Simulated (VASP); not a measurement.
# BaH2 (P6/mmm) in VASP: further runs

The runs below take BaH2 through relaxation of cell and atoms, single point, with LDA.

Everything below comes from runs of VASP 6.6.1. Logs are shortened: lines on timing, memory, paths and dates and some standing lists are left out, and cuts for length are marked.

**1. The cell of the first run**

It takes space group P6/mmm (No. 191, hexagonal). The conventional cell has a = 3.204 Å, b = 3.204 Å, c = 2.970 Å, α = 90.00°, β = 90.00°, γ = 120.00°. Ba (site symmetry 6/mmm) has 12 H at 2.37 Å and 8 Ba at 2.97 to 3.20 Å within 3.3 Å. H (site symmetry -6m2) has 3 H at 1.85 Å and 6 Ba at 2.37 Å within 2.5 Å.

**2. Relaxation of cell and atoms, LDA, target pressure 45 GPa, at which the enthalpy is minimised**

Contents of INCAR:

```
SYSTEM = BaH2
  ALGO = Normal
  EDIFF = 1E-7
  EDIFFG = -0.002
  ENCUT = 500
  GGA = CA
  GGA_COMPAT = .False.
  IBRION = 2
  ISIF = 3
  ISMEAR = 0
  LASPH = .True.
  LCHARG = .False.
  LREAL = .False.
  LWAVE = .False.
  NELM = 120
  NELMIN = 4
  NSW = 100
  PREC = Accurate
  PSTRESS = 450.0
  SIGMA = 0.1
```

Contents of KPOINTS:

```
k-points
0
Gamma
  15 15 14
  0 0 0
```

Contents of POSCAR:

```
BaH2
1.0
    3.2039832994      0.0000000000      0.0000000000
   -1.6019916497      2.7747309306      0.0000000000
    0.0000000000      0.0000000000      2.9696733861
Ba H
1 2
Direct
    0.0000000000      0.0000000000      0.0000000000
    0.3333333333      0.6666666667      0.5000000000
    0.6666666667      0.3333333333      0.5000000000
```

Potentials or basis: VASP PAW LDA potentials, release 64 (Ba_sv, H).

Started as:

```sh
$ cat potpaw_LDA.64/Ba_sv/POTCAR potpaw_LDA.64/H/POTCAR > POTCAR
$ mpirun -np 1 vasp_std > vasp.out
```

OUTCAR:

```text
SYSTEM = BaH2
   EDIFF = 1E-7
   EDIFFG = -0.002
   ENCUT = 500
   GGA = CA
   IBRION = 2
   ISIF = 3
   ISMEAR = 0
   LASPH = .True.
   LREAL = .False.
   NELM = 120
   NELMIN = 4
   NSW = 100
   PREC = Accurate
   PSTRESS = 450.0

 ion  position               nearest neighbor table
   1  0.000  0.000  0.000-   2 2.37   3 2.37   2 2.37   3 2.37   3 2.37   3 2.37   2 2.37   2 2.37
                             3 2.37   3 2.37   2 2.37   2 2.37
   2  0.333  0.667  0.500-   1 2.37   1 2.37   1 2.37   1 2.37   1 2.37   1 2.37
   3  0.667  0.333  0.500-   1 2.37   1 2.37   1 2.37   1 2.37   1 2.37   1 2.37

  LATTYP: Found a hexagonal cell.
 ALAT       =     3.2039832994
 C/A-ratio  =     0.9268691839

  Lattice vectors:

 A1 = (   3.2039832994,   0.0000000000,   0.0000000000)
 A2 = (  -1.6019916497,   2.7747309306,   0.0000000000)
 A3 = (   0.0000000000,   0.0000000000,   2.9696733861)

Analysis of symmetry for initial positions (statically):
=====================================================================
 Subroutine PRICEL returns:
 Original cell was already a primitive cell.

 Routine SETGRP: Setting up the symmetry group for a
 hexagonal supercell.

 Subroutine GETGRP returns: Found 24 space group operations
 (whereof 24 operations were pure point group operations)
 out of a pool of 24 trial point group operations.

The static configuration has the point symmetry D_6h.

Analysis of symmetry for dynamics (positions and initial velocities):
=====================================================================
 Subroutine PRICEL returns:
 Original cell was already a primitive cell.

 Routine SETGRP: Setting up the symmetry group for a
 hexagonal supercell.

 Subroutine GETGRP returns: Found 24 space group operations
 (whereof 24 operations were pure point group operations)
 out of a pool of 24 trial point group operations.

The dynamic configuration has the point symmetry D_6h.

 Subroutine INISYM returns: Found 24 space group operations
 (whereof 24 operations are pure point group operations),
 and found     1 'primitive' translations

----------------------------------------------------------------------------------------

                                     Primitive cell

  volume of cell :      26.4010

  direct lattice vectors                    reciprocal lattice vectors
     3.203983299  0.000000000  0.000000000     0.312111490  0.180197652  0.000000000
    -1.601991650  2.774730931  0.000000000     0.000000000  0.360395305  0.000000000
[... 105 lines left out ...]
   IMIX   =      4    mixing-type and parameters
     AMIX     =   0.40;   BMIX     =  1.00
     AMIX_MAG =   1.60;   BMIX_MAG =  1.00
  volume/ion in A,a.u.               =       8.80        59.39
  Fermi-wavevector in a.u.,A,eV,Ry     =   1.258719  2.378633 21.556696  1.584372
  Thomas-Fermi vector in A             =   2.392314
   LORBIT       =      0    0 simple, 1 ext, 2 COOP (PROOUT), +10 PAW based schemes
   GGA     = CA    functional components
   LHFCALC =     F    Hartree Fock is set to
   AEXX    =    0.0000 exact exchange contribution
   IVDW    =     0    specifies the selected vdW correction
   LEPSILON=     F    determine dielectric tensor
   LRPA    =     F    only Hartree local field effects (RPA)
 conjugate gradient relaxation of ions
 non-spin polarized calculation
 Gauss-broadening in eV      SIGMA  =   0.10
  energy-cutoff  :      500.00
  volume of cell :       26.40
 maximum number of plane-waves:       690
 NGX is ok and might be reduce to    24

--------------------------------------- Ionic step        1  -------------------------------------------

 number of electron      12.0000001 magnetization

 Free energy of the ion-electron system (eV)
  ---------------------------------------------------
  ext. energy  EPLUGINS =         0.00000000
  ---------------------------------------------------
  free energy    TOTEN  =        -8.25289385 eV

  energy without entropy =       -8.25074599  energy(sigma->0) =       -8.25181992

------------------------ aborting loop because EDIFF is reached ----------------------------------------

  FORCE on cell =-STRESS in cart. coord.  units (eV):
  Direction    XX          YY          ZZ          XY          YZ          ZX
  --------------------------------------------------------------------------------------
  -------------------------------------------------------------------------------------
  Total        9.2289576      9.2289576      9.1438666      0.0000000      0.0000000     -0.0000000
  in kB      560.0714393    560.0714393    554.9075828      0.0000000      0.0000000     -0.0000000
  external PRESSURE =     108.3501538 kB  Pullay stress =     450.0000000 kB
[... 143 lines left out ...]
--------------------------------------- Ionic step        5  -------------------------------------------

 number of electron      12.0000000 magnetization

 Free energy of the ion-electron system (eV)
  ---------------------------------------------------
  ext. energy  EPLUGINS =         0.00000000
  ---------------------------------------------------
  free energy    TOTEN  =        -8.68604023 eV

  energy without entropy =       -8.68386129  energy(sigma->0) =       -8.68495076

 E-fermi :   6.2876     XC(G=0): -11.6935

 val. band max:        6.2820929781   @ k =   0.1333   0.0667   0.0714
 cond. band min:       6.2945008543   @ k =   0.3333   0.0667   0.5000
 fundamental gap:      0.0124078762
 Fermi energy:         6.2876010842

 k-point     1 :       0.0000    0.0000    0.0000
  band No.  band energies     occupation
      1     -23.0887      2.00000
      2      -5.7375      2.00000
      3      -5.7375      2.00000
      4      -5.3937      2.00000
      5      -0.9252      2.00000
      6       5.0399      2.00000
      7       6.9262      0.00000
      8       7.8848      0.00000
      9       7.8848      0.00000
     10      16.8697      0.00000
[... 287 lines left out ...]
 k-point    24 :       0.4000    0.2000    0.0000
  band No.  band energies     occupation
      1     -22.0588      2.00000
      2     -10.1063      2.00000
      3      -8.2285      2.00000
      4      -4.6552      2.00000
      5       2.6907      2.00000
      6       4.3079      2.00000
      7       7.1218      0.00000
      8      10.7946      0.00000
      9      12.6948      0.00000
     10      13.1018      0.00000

 [... further k-points ...]

------------------------ aborting loop because EDIFF is reached ----------------------------------------

  FORCE on cell =-STRESS in cart. coord.  units (eV):
  Direction    XX          YY          ZZ          XY          YZ          ZX
  --------------------------------------------------------------------------------------
  -------------------------------------------------------------------------------------
  Total        7.8061226      7.8061226      7.8044830      0.0000000      0.0000000      0.0000000
  in kB      450.1836780    450.1836780    450.0891236      0.0000000      0.0000000      0.0000000
  external PRESSURE =       0.1521599 kB  Pullay stress =     450.0000000 kB
[... 22 lines left out ...]
  energy  without entropy=       -8.6838612921  energy(sigma->0) =       -8.68495076

  enthalpy is  TOTEN    =        -0.8831026106 eV   P V=        7.8029376198

 reached required accuracy - stopping structural energy minimisation
```

Run time: 93 s. Hardware: 1 thread of Intel Xeon (Emerald Rapids), shared host; peak memory 0.19 GiB.

What came out:

| Item | Value |
| --- | --- |
| Free energy | -8.6860 eV |
| Relaxed volume | 9.26 Å³/atom |
| Relaxed cell | a = 3.275 Å, b = 3.275 Å, c = 2.990 Å, α = 90.00°, β = 90.00°, γ = 120.00° |
| Space group after relaxing (to 0.1 Å) | P6/mmm (No. 191) |
| Energy change on relaxing (the run minimises the enthalpy) | -144.4 meV/atom |
| Ionic steps | 5 |
| Pressure after relaxing | 45.0 GPa |
| Band gap on the k mesh | zero (bands 6 and 7 overlap by 2.31 eV) |

Step by step:
| step | energy change (eV) | largest force (eV/Å) | pressure (GPa) | volume (Å³) |
| --- | --- | --- | --- | --- |
| 1 | 0.0000 | 0.0000 | 55.84 | 26.40 |
| 2 | -0.6764 | 0.0000 | 37.84 | 28.74 |
| 3 | -0.4111 | 0.0000 | 44.93 | 27.71 |
| 4 | -0.4245 | 0.0000 | 44.96 | 27.75 |
| 5 | -0.4331 | 0.0000 | 45.02 | 27.78 |

Final structure:
```xyz
3
Lattice="3.2755 0.0000 0.0000 -1.6377 2.8367 0.0000 0.0000 0.0000 2.9900" Properties=species:S:1:pos:R:3 pbc="T T T"
Ba    0.0000    0.0000    0.0000
H     0.0000    1.8911    1.4950
H     1.6377    0.9456    1.4950
```

Caveat: the cell is relaxed towards a set pressure, so the run minimises the enthalpy, not the energy; spin-orbit coupling is left out, which moves the levels of the heavy elements.

**3. Single point, LDA**

Contents of INCAR:

```
SYSTEM = BaH2
PREC     = Accurate       ! precision mode
ENCUT    = 500            ! plane-wave cutoff, eV
EDIFF    = 1E-6           ! SCF threshold, eV
ISMEAR   = 0              ! smearing method
SIGMA    = 0.1            ! smearing width, eV
LREAL    = .FALSE.        ! projectors in reciprocal space
LASPH    = .TRUE.         ! aspherical terms in the spheres
NELM     = 120            ! most SCF steps
ALGO     = Normal         ! electronic algorithm
ISIF     = 2              ! what is computed and relaxed
LWAVE    = .FALSE.        ! write WAVECAR
LCHARG   = .FALSE.        ! write CHGCAR
NBANDS   = 13             ! bands
GGA_COMPAT= .FALSE.
```

Contents of KPOINTS:

```
Automatic mesh
0
G
  15 15 14
  0 0 0
```

Contents of POSCAR:

```
BaH2
1.0
    3.2137008430      0.0000000000      0.0000000000
   -1.6068504215      2.7831465702      0.0000000000
    0.0000000000      0.0000000000      2.9548603786
Ba H
1 2
Direct
    0.0000000000      0.0000000000      0.0000000000
    0.3333333333      0.6666666667      0.5000000000
    0.6666666667      0.3333333333      0.5000000000
```

Potentials or basis: VASP PAW LDA potentials, release 64 (Ba_sv, H).

Started as:

```sh
$ cat potpaw_LDA.64/Ba_sv/POTCAR potpaw_LDA.64/H/POTCAR > POTCAR
$ mpirun -np 1 vasp_std > vasp.out
```

It took 38 s on 1 thread of Intel Xeon 8481C, shared host; peak memory 0.19 GiB.

Results (log left out):

| Property | Result |
| --- | --- |
| Free energy | -8.2622 eV |
| Pressure | 56.0 GPa |
| Band gap on the k mesh | zero (bands 6 and 7 overlap by 2.49 eV) |

Stress tensor (GPa, compression positive):
```
55.43  0.00  0.00
 0.00 55.43  0.00
 0.00  0.00 57.08
```

Levels at points of the mesh, in eV from the Fermi level:
```csv
k point,band 3,band 4,band 5,band 6,band 7,band 8,band 9,band 10
"(0.00, 0.00, 0.00)",-11.81,-11.58,-7.21,-1.35,0.73,1.64,1.64,11.07
"(0.00, 0.00, 0.50)",-11.06,-11.06,-3.04,0.56,2.45,3.67,3.67,4.06
```

Caveat: the cell stands under pressure; spin-orbit coupling is left out, which moves the levels of the heavy elements.

The gap in the log of VASP goes by the Fermi energy; the results here count the filled bands.